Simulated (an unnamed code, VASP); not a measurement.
**Two plane-wave programs on Cu**

The input INCAR:

```
SYSTEM = Cu
PREC     = Accurate       ! precision mode
ENCUT    = 520            ! plane-wave cutoff, eV
EDIFF    = 1E-7           ! SCF threshold, eV
ISMEAR   = 0              ! smearing method
SIGMA    = 0.03           ! smearing width, eV
LREAL    = .FALSE.        ! projectors in reciprocal space
LASPH    = .TRUE.         ! aspherical terms in the spheres
NELM     = 60             ! most SCF steps
ALGO     = Normal         ! electronic algorithm
ISIF     = 2              ! what is computed and relaxed
LWAVE    = .FALSE.        ! write WAVECAR
LCHARG   = .FALSE.        ! write CHGCAR
NBANDS   = 12             ! bands
```

The input KPOINTS:

```
Automatic mesh
0
G
  15 15 15
  0 0 0
```

The input POSCAR:

```
Cu
1.0
    0.0000000000      1.7588202533      1.7588202533
    1.7588202533      0.0000000000      1.7588202533
    1.7588202533      1.7588202533      0.0000000000
Cu
1
Direct
    0.0000000000      0.0000000000      0.0000000000
```

Input for the unnamed code:

```yaml
crystal:
  lattice:
    - [0.0, 1.7588202533, 1.7588202533]
    - [1.7588202533, 0.0, 1.7588202533]
    - [1.7588202533, 1.7588202533, 0.0]
  atoms:
    - { symbol: Cu, position: [0.0, 0.0, 0.0] }
hamiltonian:
  xc: lda
  pseudopotentials:
    kind: paw
    paw:
      Cu: "pseudopotentials/Cu.paw"
basis:
  ecutwfc: 420
  fft_grid_basis: typed
kpoints:
  mp_grid: { grid: [15, 15, 15], shift: [0, 0, 0] }
magnetization:
  spin_polarized: false
scf:
  occupations: { method: gaussian, width: 0.03 }
  lower_state_search: "off"
output:
  stress: true
```

Alike in both runs: task single point; functional LDA; k mesh 15 × 15 × 15; occupations gaussian, width 0.03 eV; no spin polarisation.

|  | VASP | unnamed code |
| --- | --- | --- |
| version | VASP 6.6.1 | unnamed code |
| potentials or method | VASP PAW LDA potentials, release 64 (Cu), cutoff 520 eV | plane waves (420 eV) with PAW, scalar-relativistic |
| valence electrons in the cell | 11 | 19 |

The unnamed code gave:

* pressure (GPa): -0.1

Task: Estimate VASP's values.

Result: Pressure (GPa): 0.7.

LDA's correlation is that of Perdew and Zunger in VASP and of Perdew and Wang (1992) in the unnamed code. VASP's potentials hold 11 valence electrons a cell and the unnamed code's 19, so a difference there can come from the potentials and not from the codes.

How long it took:

|  | unnamed code | VASP |
| --- | --- | --- |
| wall time | 1.2 s | not given |
| run on | 2 threads | 1 core |
| processor | Arm Neoverse N1 | Intel Xeon 6975P-C |
| launch command | `dft run input.yaml --threads 2 --pin off --max-ram 5120MiB --backend cpu --events-out ev --progress --plain --runs-dir out` | `mpirun -np 1 vasp_std > vasp.out` |

Each run was timed once on a host shared with other jobs, which can slow it. A run may also have computed things that aren't shown. The unnamed code was a development build.
